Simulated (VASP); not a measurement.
# GaAs (F-43m) in VASP: single point with LDA

Aim: the single point of GaAs with LDA.

All numbers are computed with VASP 6.6.1; they aren't measurements. Logs are shortened: lines on timing, memory, paths and dates and some standing lists are left out, and cuts for length are marked.

### Step 1. The cell of the first run

The structure is cubic, space group F-43m (No. 216). The conventional cell has a = 5.603 Å, b = 5.603 Å, c = 5.603 Å, α = 90.00°, β = 90.00°, γ = 90.00°. Ga (site symmetry -43m) has 4 As at 2.43 Å within 3.2 Å. As (site symmetry -43m) has 4 Ga at 2.43 Å within 3.2 Å.

### Step 2. Single point, LDA

Contents of INCAR:

```
ALGO     = Normal         # electronic algorithm
EDIFF    = 1E-6           # SCF threshold, eV
ENCUT    = 500            # plane-wave cutoff, eV
GGA      = CA             # functional
GGA_COMPAT= False        
ISIF     = 2              # what is computed and relaxed
ISMEAR   = 0              # smearing method
LASPH    = True           # aspherical terms in the spheres
LCHARG   = False          # write CHGCAR
LREAL    = False          # projectors in reciprocal space
LWAVE    = False          # write WAVECAR
NBANDS   = 16             # bands
NELM     = 120            # most SCF steps
PREC     = Accurate       # precision mode
SIGMA    = 0.01           # smearing width, eV
```

Contents of KPOINTS:

```
k-points
0
Gamma
  12 12 12
```

Contents of POSCAR:

```
GaAs
1.0
    0.0000000000      2.8016260664      2.8016260664
    2.8016260664      0.0000000000      2.8016260664
    2.8016260664      2.8016260664      0.0000000000
Ga As
1 1
Direct
    0.0000000000      0.0000000000      0.0000000000
    0.2500000000      0.2500000000      0.2500000000
```

Potentials or basis: VASP PAW LDA potentials, release 64 (Ga_d, As).

Command:

```bash
> cat potpaw_LDA.64/Ga_d/POTCAR potpaw_LDA.64/As/POTCAR > POTCAR
> mpirun -np 1 vasp_std > vasp.out
```

OUTCAR:

```text
EDIFF = 1E-6
   ENCUT = 500
   GGA = CA
   ISIF = 2
   ISMEAR = 0
   LASPH = True
   LREAL = False
   NELM = 120
   PREC = Accurate

 ion  position               nearest neighbor table
   1  0.000  0.000  0.000-   2 2.43   2 2.43   2 2.43   2 2.43
   2  0.250  0.250  0.250-   1 2.43   1 2.43   1 2.43   1 2.43

  LATTYP: Found a face centered cubic cell.
 ALAT       =     5.6032521328

  Lattice vectors:

 A1 = (   0.0000000000,   2.8016260664,   2.8016260664)
 A2 = (   2.8016260664,   0.0000000000,   2.8016260664)
 A3 = (   2.8016260664,   2.8016260664,   0.0000000000)

Analysis of symmetry for initial positions (statically):
=====================================================================
 Subroutine PRICEL returns:
 Original cell was already a primitive cell.

 Routine SETGRP: Setting up the symmetry group for a
 face centered cubic supercell.

 Subroutine GETGRP returns: Found 24 space group operations
 (whereof 24 operations were pure point group operations)
 out of a pool of 48 trial point group operations.

The static configuration has the point symmetry T_d .

Analysis of symmetry for dynamics (positions and initial velocities):
=====================================================================
 Subroutine PRICEL returns:
 Original cell was already a primitive cell.

 Routine SETGRP: Setting up the symmetry group for a
 face centered cubic supercell.

 Subroutine GETGRP returns: Found 24 space group operations
 (whereof 24 operations were pure point group operations)
 out of a pool of 48 trial point group operations.

The dynamic configuration has the point symmetry T_d .

 Subroutine INISYM returns: Found 24 space group operations
 (whereof 24 operations are pure point group operations),
 and found     1 'primitive' translations

----------------------------------------------------------------------------------------

                                     Primitive cell

  volume of cell :      43.9805

  direct lattice vectors                    reciprocal lattice vectors
     0.000000000  2.801626066  2.801626066    -0.178467786  0.178467786  0.178467786
     2.801626066  0.000000000  2.801626066     0.178467786 -0.178467786  0.178467786
     2.801626066  2.801626066  0.000000000     0.178467786  0.178467786 -0.178467786

  length of vectors
     3.962097580  3.962097580  3.962097580     0.309115272  0.309115272  0.309115272

  position of ions in fractional coordinates (direct lattice)
     0.000000000  0.000000000  0.000000000
     0.250000000  0.250000000  0.250000000

  ion indices of the primitive-cell ions
   primitive index   ion index
                 1           1
                 2           2

----------------------------------------------------------------------------------------

 KPOINTS: k-points

Automatic generation of k-mesh.
 Grid dimensions read from file:
 generate k-points for:   12   12   12

 Generating k-lattice:

  Cartesian coordinates                     Fractional coordinates (reciprocal lattice)
    -0.014872315  0.014872315  0.014872315     0.083333333  0.000000000  0.000000000
     0.014872315 -0.014872315  0.014872315     0.000000000  0.083333333  0.000000000
     0.014872315  0.014872315 -0.014872315     0.000000000  0.000000000  0.083333333

  Length of vectors
     0.025759606  0.025759606  0.025759606

  Shift w.r.t. Gamma in fractional coordinates (k-lattice)
     0.000000000  0.000000000  0.000000000

 Subroutine IBZKPT returns following result:
 ===========================================

 Found     72 irreducible k-points:

 Following reciprocal coordinates:
            Coordinates               Weight
  0.000000  0.000000  0.000000      1.000000
  0.083333  0.000000  0.000000      8.000000
  0.166667  0.000000  0.000000      8.000000
  0.250000  0.000000  0.000000      8.000000
  0.333333  0.000000  0.000000      8.000000
  0.416667  0.000000  0.000000      8.000000
[... 16 lines left out ...]
  0.500000  0.166667  0.000000     24.000000
 -0.416667  0.166667  0.000000     24.000000
 [... further k-points ...]
   k-points           NKPTS =     72   k-points in BZ     NKDIM =     72   number of bands    NBANDS=     16
   number of dos      NEDOS =    301   number of ions     NIONS =      2
   total plane-waves  NPLWV =  27000
   dimension x,y,z NGX =    30 NGY =   30 NGZ =   30
   dimension x,y,z NGXF=    60 NGYF=   60 NGZF=   60
   ions per type =               1   1
   NGX,Y,Z   is equivalent  to a cutoff of  12.59, 12.59, 12.59 a.u.
   NGXF,Y,Z  is equivalent  to a cutoff of  25.18, 25.18, 25.18 a.u.
 SYSTEM =  unknown system
   PREC   = accura    normal or accurate (medium, high low for compatibility)
   ISTART =      0    job   : 0-new  1-cont  2-samecut
   ICHARG =      2    charge: 1-file 2-atom 10-const
   ISPIN  =      1    spin polarized calculation?
   LNONCOLLINEAR =      F non collinear calculations
   LSORBIT =      F    spin-orbit coupling
   LASPH  =      T    aspherical Exc in radial PAW
   ENCUT  =  500.0 eV  36.75 Ry    6.06 a.u.   7.22  7.22  7.22*2*pi/ulx,y,z
   NELM   =    120;   NELMIN=  2; NELMDL= -5     # of ELM steps
   EDIFF  = 0.1E-05   stopping-criterion for ELM
   LREAL  =      F    real-space projection
   EDIFFG = 0.1E-04   stopping-criterion for IOM
   NSW    =      0    number of steps for IOM
   IBRION =     -1    ionic relax: 0-MD 1-quasi-New 2-CG
   NFREE  =      0    steps in history (QN), initial steepest desc. (CG)
   ISIF   =      2    stress and relaxation
   ISYM   =      2    0-nonsym 1-usesym 2-fastsym
   POTIM  = 0.5000    time-step for ionic-motion
   TEBEG  =    0.0;   TEEND  =   0.0 temperature during run
   PSTRESS=    0.0 pullay stress
   NELECT =      18.0000    total number of electrons
   NUPDOWN=      -1.0000    fix difference up-down
   EMIN   =  10.00;   EMAX   =-10.00  energy-range for DOS
   EFERMI =   0.00;   METHOD = LEGACY
   ISMEAR =     0;   SIGMA  =   0.01  broadening in eV -4-tet -1-fermi 0-gaus
   EFERMI_NEDOS =   21; number of points for ismear=-14 and -15
   IALGO  =     38    algorithm
   IMIX   =      4    mixing-type and parameters
     AMIX     =   0.40;   BMIX     =  1.00
     AMIX_MAG =   1.60;   BMIX_MAG =  1.00
  volume/ion in A,a.u.               =      21.99       148.40
  Fermi-wavevector in a.u.,A,eV,Ry     =   1.215474  2.296912 20.100919  1.477376
  Thomas-Fermi vector in A             =   2.350859
   LORBIT       =      0    0 simple, 1 ext, 2 COOP (PROOUT), +10 PAW based schemes
   GGA     = CA    functional components
   LHFCALC =     F    Hartree Fock is set to
   AEXX    =    0.0000 exact exchange contribution
   IVDW    =     0    specifies the selected vdW correction
   LEPSILON=     F    determine dielectric tensor
   LRPA    =     F    only Hartree local field effects (RPA)
 non-spin polarized calculation
 Gauss-broadening in eV      SIGMA  =   0.01
  energy-cutoff  :      500.00
  volume of cell :       43.98
 maximum number of plane-waves:      1139
 NGX is ok and might be reduce to    30

 number of electron      18.0000013 magnetization

 Free energy of the ion-electron system (eV)
  ---------------------------------------------------
  ext. energy  EPLUGINS =         0.00000000
  ---------------------------------------------------
  free energy    TOTEN  =        -9.64196556 eV

  energy without entropy =       -9.64196556  energy(sigma->0) =       -9.64196556

 E-fermi :   4.1129     XC(G=0): -10.0317

 val. band max:        4.0602127906   @ k =   0.0000   0.0000   0.0000
 cond. band min:       4.5961291742   @ k =   0.0000   0.0000   0.0000
 fundamental gap:      0.5359163836
 Fermi energy:         4.1128725692

 k-point     1 :       0.0000    0.0000    0.0000
  band No.  band energies     occupation
      1     -10.9179      2.00000
      2     -10.9179      2.00000
      3     -10.9179      2.00000
      4     -10.8330      2.00000
      5     -10.8330      2.00000
      6      -8.9001      2.00000
[... 8 lines left out ...]
     15      14.2995      0.00000
     16      14.2995      0.00000

 k-point     2 :       0.0833    0.0000    0.0000
  band No.  band energies     occupation
      1     -10.9247      2.00000
      2     -10.9161      2.00000
      3     -10.9161      2.00000
      4     -10.8331      2.00000
      5     -10.8331      2.00000
      6      -8.8151      2.00000
[... 8 lines left out ...]
     15      13.7035      0.00000
     16      13.7035      0.00000

 k-point     3 :       0.1667    0.0000    0.0000
  band No.  band energies     occupation
      1     -10.9424      2.00000
      2     -10.9115      2.00000
      3     -10.9115      2.00000
      4     -10.8332      2.00000
      5     -10.8332      2.00000
      6      -8.5674      2.00000
[... 8 lines left out ...]
     15      13.1276      0.00000
     16      13.1276      0.00000

 k-point     4 :       0.2500    0.0000    0.0000
  band No.  band energies     occupation
      1     -10.9645      2.00000
      2     -10.9058      2.00000
      3     -10.9058      2.00000
      4     -10.8327      2.00000
      5     -10.8327      2.00000
      6      -8.1804      2.00000
[... 8 lines left out ...]
     15      13.1094      0.00000
     16      13.1094      0.00000
[... 324 lines left out ...]
 k-point    22 :       0.4167    0.1667    0.0000
  band No.  band energies     occupation
      1     -11.0009      2.00000
      2     -10.8936      2.00000
      3     -10.8895      2.00000
      4     -10.8405      2.00000
      5     -10.8264      2.00000
      6      -7.2929      2.00000
[... 8 lines left out ...]
     15      15.0319      0.00000
     16      15.9477      0.00000

 k-point    23 :       0.5000    0.1667    0.0000
  band No.  band energies     occupation
      1     -11.0080      2.00000
      2     -10.8928      2.00000
      3     -10.8882      2.00000
      4     -10.8373      2.00000
      5     -10.8274      2.00000
      6      -6.9171      2.00000
[... 8 lines left out ...]
     15      15.6389      0.00000
     16      16.0393      0.00000

 k-point    24 :      -0.4167    0.1667    0.0000
  band No.  band energies     occupation
      1     -11.0081      2.00000
      2     -10.8930      2.00000
      3     -10.8892      2.00000
      4     -10.8340      2.00000
      5     -10.8301      2.00000
      6      -6.8555      2.00000
[... 8 lines left out ...]
     15      14.4892      0.00000
     16      15.1648      0.00000

 [... further k-points ...]
[... 5 lines left out ...]
  --------------------------------------------------------------------------------------
  -------------------------------------------------------------------------------------
  Total        0.0865626      0.0865626      0.0865626      0.0000000     -0.0000000     -0.0000000
  in kB        3.1534102      3.1534102      3.1534102      0.0000000     -0.0000000     -0.0000000
  external PRESSURE =       3.1534102 kB  Pullay stress =       0.0000000 kB

 VOLUME and BASIS-vectors are now :
 -----------------------------------------------------------------------------
  energy-cutoff  :      500.00
  volume of cell :       43.98
      direct lattice vectors                 reciprocal lattice vectors
     0.000000000  2.801626066  2.801626066    -0.178467786  0.178467786  0.178467786
     2.801626066  0.000000000  2.801626066     0.178467786 -0.178467786  0.178467786
     2.801626066  2.801626066  0.000000000     0.178467786  0.178467786 -0.178467786

 POSITION                                       TOTAL-FORCE (eV/Angst)
 -----------------------------------------------------------------------------------
      0.00000      0.00000      0.00000         0.000000      0.000000      0.000000
      1.40081      1.40081      1.40081        -0.000000     -0.000000     -0.000000
 -----------------------------------------------------------------------------------
    total drift:                               -0.000000     -0.000000     -0.000000

  FREE ENERGIE OF THE ION-ELECTRON SYSTEM (eV)
  ---------------------------------------------------
  free  energy   TOTEN  =        -9.6419655560 eV

  energy  without entropy=       -9.6419655560  energy(sigma->0) =       -9.64196556
```

It took 36 s on 1 thread of Intel Xeon (Emerald Rapids), shared host; peak memory 0.18 GiB.

Results:

```yaml
Free_energy: -9.6420 eV
Pressure: 0.3 GPa
Band_gap_on_the_k_mesh: 0.54 eV
```

Caveat: semilocal functionals underestimate gaps, and a narrow one can read as zero. A k mesh can miss the band edges.
